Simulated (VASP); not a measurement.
# NaTbC (P-6m2) in VASP: a series of runs

NaTbC is run at these levels: PBE; tasks: single point, relaxation of cell and atoms.

Program: VASP 6.6.1. These are calculated values, not measurements. Logs are shortened: lines on timing, memory, paths and dates and some standing lists are left out, and cuts for length are marked.

## 1. The cell of the first run

The structure is hexagonal, space group P-6m2 (No. 187). The conventional cell has a = 3.993 Å, b = 3.993 Å, c = 5.414 Å, α = 90.00°, β = 90.00°, γ = 120.00°. Within 4.7 Å of Na (site symmetry -6m2) lie 6 Tb at 3.56 Å and 6 C at 3.56 Å and 6 Na at 3.99 Å. Tb (site symmetry -6m2) has 3 C at 2.31 Å within 3.0 Å. C (site symmetry -6m2) has 3 Tb at 2.31 Å within 3.0 Å.

## 2. Single point, PBE

Input file INCAR:

```
SYSTEM = NaTbC
ALGO     = Normal         ! electronic algorithm
EDIFF    = 1E-6           ! SCF threshold, eV
ENCUT    = 600            ! plane-wave cutoff, eV
GGA      = PE             ! functional
GGA_COMPAT= .FALSE.      
ISIF     = 2              ! what is computed and relaxed
ISMEAR   = 0              ! smearing method
LASPH    = .TRUE.         ! aspherical terms in the spheres
LCHARG   = .FALSE.        ! write CHGCAR
LMAXMIX  = 6              ! l up to which the mixer works
LREAL    = .FALSE.        ! projectors in reciprocal space
LWAVE    = .FALSE.        ! write WAVECAR
NBANDS   = 29             ! bands
NELM     = 200            ! most SCF steps
PREC     = Accurate       ! precision mode
SIGMA    = 0.2            ! smearing width, eV
```

Input file KPOINTS:

```
k-points
0
G
  6 4 4
  0 0 0
```

Input file POSCAR:

```
NaTbC
1.0
   -3.9933544313      0.0000000029      0.0000000000
    0.0000000000      0.0000000000     -5.4143478540
   -0.0000000050     -6.9166927677      0.0000000000
Na Tb C
2 2 2
Direct
    0.0000000000      0.0000000000      0.0000000000
    0.5000000000      0.0000000000      0.5000000000
    0.5000000000      0.5000000000      0.8333333333
    1.0000000000      0.5000000000      0.3333333333
    1.0000000000      0.5000000000      0.6666666667
    0.5000000000      0.5000000000      0.1666666667
```

Potentials or basis: VASP PAW PBE potentials, release 64 (Na_pv, Tb_3, C), 4f in core.

Command:

```console
cat potpaw_PBE.64/Na_pv/POTCAR potpaw_PBE.64/Tb_3/POTCAR potpaw_PBE.64/C/POTCAR > POTCAR
mpirun -np 1 vasp_std > vasp.out
```

OUTCAR:

```text
SYSTEM = NaTbC
   EDIFF = 1E-6
   ENCUT = 600
   GGA = PE
   ISIF = 2
   ISMEAR = 0
   LASPH = .TRUE.
   LREAL = .FALSE.
   NELM = 200
   PREC = Accurate

 ion  position               nearest neighbor table
   1  0.000  0.000  0.000-
   2  0.500  0.000  0.500-
   3  0.500  0.500  0.833-   5 2.31   5 2.31   6 2.31
   4  0.000  0.500  0.333-   6 2.31   6 2.31   5 2.31
   5  0.000  0.500  0.667-   3 2.31   3 2.31   4 2.31
   6  0.500  0.500  0.167-   4 2.31   4 2.31   3 2.31

  LATTYP: Found a simple orthorhombic cell.
 ALAT       =     3.9933544313
 B/A-ratio  =     1.3558395447
 C/A-ratio  =     1.7320508076

  Lattice vectors:

 A1 = (  -3.9933544313,   0.0000000029,   0.0000000000)
 A2 = (   0.0000000000,   0.0000000000,  -5.4143478540)
 A3 = (  -0.0000000050,  -6.9166927677,   0.0000000000)

Analysis of symmetry for initial positions (statically):
=====================================================================
 Subroutine PRICEL returns following result:

  LATTYP: Found a hexagonal cell.
 ALAT       =     3.9933544313
 C/A-ratio  =     1.3558395447

  Lattice vectors:

 A1 = (  -1.9966772181,  -3.4583463824,   0.0000000000)
 A2 = (  -1.9966772132,   3.4583463853,   0.0000000000)
 A3 = (   0.0000000000,   0.0000000000,  -5.4143478540)

   2 primitive cells build up your supercell.

 Routine SETGRP: Setting up the symmetry group for a
 simple orthorhombic supercell.

 Subroutine GETGRP returns: Found  4 space group operations
 (whereof  4 operations were pure point group operations)
 out of a pool of  8 trial point group operations.

The static configuration has the point symmetry C_2v.

Analysis of symmetry for dynamics (positions and initial velocities):
=====================================================================
 Subroutine PRICEL returns following result:

  LATTYP: Found a hexagonal cell.
 ALAT       =     3.9933544313
 C/A-ratio  =     1.3558395447

  Lattice vectors:

 A1 = (  -1.9966772181,  -3.4583463824,   0.0000000000)
 A2 = (  -1.9966772132,   3.4583463853,   0.0000000000)
 A3 = (   0.0000000000,   0.0000000000,  -5.4143478540)

   2 primitive cells build up your supercell.

 Routine SETGRP: Setting up the symmetry group for a
 simple orthorhombic supercell.

 Subroutine GETGRP returns: Found  4 space group operations
 (whereof  4 operations were pure point group operations)
 out of a pool of  8 trial point group operations.

The dynamic configuration has the point symmetry C_2v.

 Subroutine INISYM returns: Found  4 space group operations
 (whereof  4 operations are pure point group operations),
 and found     2 'primitive' translations

----------------------------------------------------------------------------------------

                                     Primitive cell

  volume of cell :      74.7743

  direct lattice vectors                    reciprocal lattice vectors
    -1.996677218 -3.458346382  0.000000000    -0.250416039 -0.144577767  0.000000000
    -1.996677213  3.458346385  0.000000000    -0.250416039  0.144577768  0.000000000
     0.000000000  0.000000000 -5.414347854     0.000000000  0.000000000 -0.184694450

  length of vectors
     3.993354431  3.993354431  5.414347854     0.289155535  0.289155535  0.184694450

  position of ions in fractional coordinates (direct lattice)
     0.000000000  0.000000000  0.000000000
     0.333333333  0.666666667  0.500000000
     0.666666667  0.333333333  0.500000000

  ion indices of the primitive-cell ions
   primitive index   ion index
                 1           1
                 2           4
                 3           5

----------------------------------------------------------------------------------------

 KPOINTS: k-points

Automatic generation of k-mesh.
 Grid dimensions read from file:
 generate k-points for:    6    4    4

 Generating k-lattice:

  Cartesian coordinates                     Fractional coordinates (reciprocal lattice)
    -0.041736007  0.000000000  0.000000000     0.166666667  0.000000000 -0.000000000
     0.000000000  0.000000000 -0.046173613     0.000000000  0.250000000  0.000000000
    -0.000000000 -0.036144442  0.000000000    -0.000000000  0.000000000  0.250000000

  Length of vectors
     0.041736007  0.046173613  0.036144442

  Shift w.r.t. Gamma in fractional coordinates (k-lattice)
     0.000000000  0.000000000  0.000000000

 Subroutine IBZKPT returns following result:
 ===========================================

 Found     36 irreducible k-points:

 Following reciprocal coordinates:
            Coordinates               Weight
  0.000000  0.000000  0.000000      1.000000
  0.166667  0.000000 -0.000000      2.000000
  0.333333  0.000000  0.000000      2.000000
  0.500000  0.000000 -0.000000      1.000000
  0.000000  0.250000  0.000000      2.000000
  0.166667  0.250000 -0.000000      4.000000
[... 16 lines left out ...]
  0.333333  0.500000  0.250000      4.000000
  0.500000  0.500000  0.250000      2.000000
 [... further k-points ...]
   k-points           NKPTS =     36   k-points in BZ     NKDIM =     36   number of bands    NBANDS=     29
   number of dos      NEDOS =    301   number of ions     NIONS =      6
   total plane-waves  NPLWV =  86016
   dimension x,y,z NGX =    32 NGY =   48 NGZ =   56
   dimension x,y,z NGXF=    64 NGYF=   96 NGZF=  112
   ions per type =               2   2   2
   NGX,Y,Z   is equivalent  to a cutoff of  13.32, 14.74, 13.46 a.u.
   NGXF,Y,Z  is equivalent  to a cutoff of  26.64, 29.48, 26.92 a.u.
 SYSTEM =  NaTbC
   PREC   = accura    normal or accurate (medium, high low for compatibility)
   ISTART =      0    job   : 0-new  1-cont  2-samecut
   ICHARG =      2    charge: 1-file 2-atom 10-const
   ISPIN  =      1    spin polarized calculation?
   LNONCOLLINEAR =      F non collinear calculations
   LSORBIT =      F    spin-orbit coupling
   LASPH  =      T    aspherical Exc in radial PAW
   ENCUT  =  600.0 eV  44.10 Ry    6.64 a.u.   7.98 10.81 13.81*2*pi/ulx,y,z
   NELM   =    200;   NELMIN=  2; NELMDL= -5     # of ELM steps
   EDIFF  = 0.1E-05   stopping-criterion for ELM
   LREAL  =      F    real-space projection
   EDIFFG = 0.1E-04   stopping-criterion for IOM
   NSW    =      0    number of steps for IOM
   IBRION =     -1    ionic relax: 0-MD 1-quasi-New 2-CG
   NFREE  =      0    steps in history (QN), initial steepest desc. (CG)
   ISIF   =      2    stress and relaxation
   ISYM   =      2    0-nonsym 1-usesym 2-fastsym
   POTIM  = 0.5000    time-step for ionic-motion
   TEBEG  =    0.0;   TEEND  =   0.0 temperature during run
   PSTRESS=    0.0 pullay stress
   NELECT =      40.0000    total number of electrons
   NUPDOWN=      -1.0000    fix difference up-down
   EMIN   =  10.00;   EMAX   =-10.00  energy-range for DOS
   EFERMI =   0.00;   METHOD = LEGACY
   ISMEAR =     0;   SIGMA  =   0.20  broadening in eV -4-tet -1-fermi 0-gaus
   EFERMI_NEDOS =   21; number of points for ismear=-14 and -15
   IALGO  =     38    algorithm
   IMIX   =      4    mixing-type and parameters
     AMIX     =   0.40;   BMIX     =  1.00
     AMIX_MAG =   1.60;   BMIX_MAG =  1.00
  volume/ion in A,a.u.               =      24.92       168.20
  Fermi-wavevector in a.u.,A,eV,Ry     =   1.054793  1.993270 15.137689  1.112589
  Thomas-Fermi vector in A             =   2.189967
   LORBIT       =      0    0 simple, 1 ext, 2 COOP (PROOUT), +10 PAW based schemes
   GGA     = PE    functional components
   LHFCALC =     F    Hartree Fock is set to
   AEXX    =    0.0000 exact exchange contribution
   IVDW    =     0    specifies the selected vdW correction
   LEPSILON=     F    determine dielectric tensor
   LRPA    =     F    only Hartree local field effects (RPA)
 non-spin polarized calculation
 Gauss-broadening in eV      SIGMA  =   0.20
  energy-cutoff  :      600.00
  volume of cell :      149.55
 maximum number of plane-waves:      5036
 NGX is ok and might be reduce to    32
   NGX = 15   NGY = 21   NGZ = 27

 number of electron      39.9999999 magnetization

 Free energy of the ion-electron system (eV)
  ---------------------------------------------------
  ext. energy  EPLUGINS =         0.00000000
  ---------------------------------------------------
  free energy    TOTEN  =       -26.93441894 eV

  energy without entropy =      -26.79254395  energy(sigma->0) =      -26.86348145

 E-fermi :   1.7030     XC(G=0):  -8.4448

 val. band max:        1.6977695594   @ k =   0.1667   0.0000   0.2500
 cond. band min:       1.7164267058   @ k =   0.3333   0.2500   0.2500
 fundamental gap:      0.0186571464
 Fermi energy:         1.7029814478

 k-point     1 :       0.0000    0.0000    0.0000
  band No.  band energies     occupation
      1     -23.1222      2.00000
      2     -23.1122      2.00000
      3     -23.1087      2.00000
      4     -23.1085      2.00000
      5     -23.1080      2.00000
      6     -23.1042      2.00000
[... 21 lines left out ...]
     28       5.8334      0.00000
     29       5.9254      0.00000

 k-point     2 :       0.1667    0.0000   -0.0000
  band No.  band energies     occupation
      1     -23.1211      2.00000
      2     -23.1143      2.00000
      3     -23.1113      2.00000
      4     -23.1093      2.00000
      5     -23.1073      2.00000
      6     -23.1040      2.00000
[... 21 lines left out ...]
     28       6.4196      0.00000
     29       6.7145      0.00000

 k-point     3 :       0.3333    0.0000    0.0000
  band No.  band energies     occupation
      1     -23.1184      2.00000
      2     -23.1182      2.00000
      3     -23.1166      2.00000
      4     -23.1114      2.00000
      5     -23.1056      2.00000
      6     -23.1038      2.00000
[... 21 lines left out ...]
     28       6.3983      0.00000
     29       6.7641      0.00000

 k-point     4 :       0.5000    0.0000   -0.0000
  band No.  band energies     occupation
      1     -23.1198      2.00000
      2     -23.1198      2.00000
      3     -23.1146      2.00000
      4     -23.1146      2.00000
      5     -23.1042      2.00000
      6     -23.1042      2.00000
[... 21 lines left out ...]
     28       5.2195      0.00000
     29       7.1755      0.00000

 k-point     5 :       0.0000    0.2500    0.0000
  band No.  band energies     occupation
      1     -23.1226      2.00000
      2     -23.1121      2.00000
      3     -23.1086      2.00000
      4     -23.1085      2.00000
      5     -23.1070      2.00000
      6     -23.1047      2.00000
[... 21 lines left out ...]
     28       5.5080      0.00000
     29       6.0972      0.00000
[... 510 lines left out ...]
     28       5.5679      0.00000
     29       5.6895      0.00000

 k-point    22 :       0.1667    0.5000    0.2500
  band No.  band energies     occupation
      1     -23.1204      2.00000
      2     -23.1134      2.00000
      3     -23.1132      2.00000
      4     -23.1096      2.00000
      5     -23.1058      2.00000
      6     -23.1052      2.00000
[... 21 lines left out ...]
     28       5.7055      0.00000
     29       6.3391      0.00000

 k-point    23 :       0.3333    0.5000    0.2500
  band No.  band energies     occupation
      1     -23.1211      2.00000
      2     -23.1187      2.00000
      3     -23.1149      2.00000
      4     -23.1109      2.00000
      5     -23.1054      2.00000
      6     -23.1050      2.00000
[... 21 lines left out ...]
     28       5.6563      0.00000
     29       6.3814      0.00000

 k-point    24 :       0.5000    0.5000    0.2500
  band No.  band energies     occupation
      1     -23.1220      2.00000
      2     -23.1220      2.00000
      3     -23.1130      2.00000
      4     -23.1130      2.00000
      5     -23.1051      2.00000
      6     -23.1051      2.00000
[... 21 lines left out ...]
     28       4.7297      0.00000
     29       6.0643      0.00000

 [... further k-points ...]

------------------------ aborting loop because EDIFF is reached ----------------------------------------

  FORCE on cell =-STRESS in cart. coord.  units (eV):
  Direction    XX          YY          ZZ          XY          YZ          ZX
  --------------------------------------------------------------------------------------
  -------------------------------------------------------------------------------------
  Total        0.5524411      0.6890530      0.0929487      0.0000000      0.0000000     -0.0000000
  in kB        5.9185330      7.3821131      0.9957980      0.0000000      0.0000000     -0.0000000
  external PRESSURE =       4.7654813 kB  Pullay stress =       0.0000000 kB

 VOLUME and BASIS-vectors are now :
 -----------------------------------------------------------------------------
  energy-cutoff  :      600.00
  volume of cell :      149.55
      direct lattice vectors                 reciprocal lattice vectors
    -3.993354431  0.000000003  0.000000000    -0.250416039  0.000000000  0.000000000
     0.000000000  0.000000000 -5.414347854     0.000000000  0.000000000 -0.184694450
    -0.000000005 -6.916692768  0.000000000    -0.000000000 -0.144577768  0.000000000

 POSITION                                       TOTAL-FORCE (eV/Angst)
 -----------------------------------------------------------------------------------
      0.00000      0.00000      0.00000        -0.000000     -0.001130     -0.000000
     -1.99668     -3.45835      0.00000        -0.000000     -0.001130     -0.000000
     -1.99668     -5.76391     -2.70717         0.000000      0.011626     -0.000000
     -0.00000     -2.30556     -2.70717         0.000000      0.011626     -0.000000
     -0.00000     -4.61113     -2.70717        -0.000000     -0.010496      0.000000
     -1.99668     -1.15278     -2.70717        -0.000000     -0.010496      0.000000
 -----------------------------------------------------------------------------------
    total drift:                                0.000000      0.000063      0.000000

  FREE ENERGIE OF THE ION-ELECTRON SYSTEM (eV)
  ---------------------------------------------------
  free  energy   TOTEN  =       -26.9344189384 eV

  energy  without entropy=      -26.7925439528  energy(sigma->0) =      -26.86348145
```

Run time: 2.5 min. Hardware: 1 thread of Intel Xeon Platinum 8488C (Sapphire Rapids), shared host; peak memory 0.38 GiB.

What came out:

```yaml
Free_energy: -26.9344 eV
Pressure: 0.5 GPa
Largest_force: 0.012 eV/Å
Band_gap_on_the_k_mesh: zero (bands 20 and 21 overlap by 1.16 eV)
```

Forces on the atoms (eV/Å):
```
Na   0.000 -0.001  0.000
Na   0.000 -0.001  0.000
Tb   0.000  0.012  0.000
Tb   0.000  0.012  0.000
C    0.000 -0.010  0.000
C    0.000 -0.010  0.000
```

Caveat: spin-orbit coupling is left out, which moves the levels of the heavy elements; the 4f electrons are frozen in the core, so they carry no moment and show no levels. Spin polarisation is off, so any magnetic state and its effect on volume and gap are missing.

(Continued in part 2 of 2.)
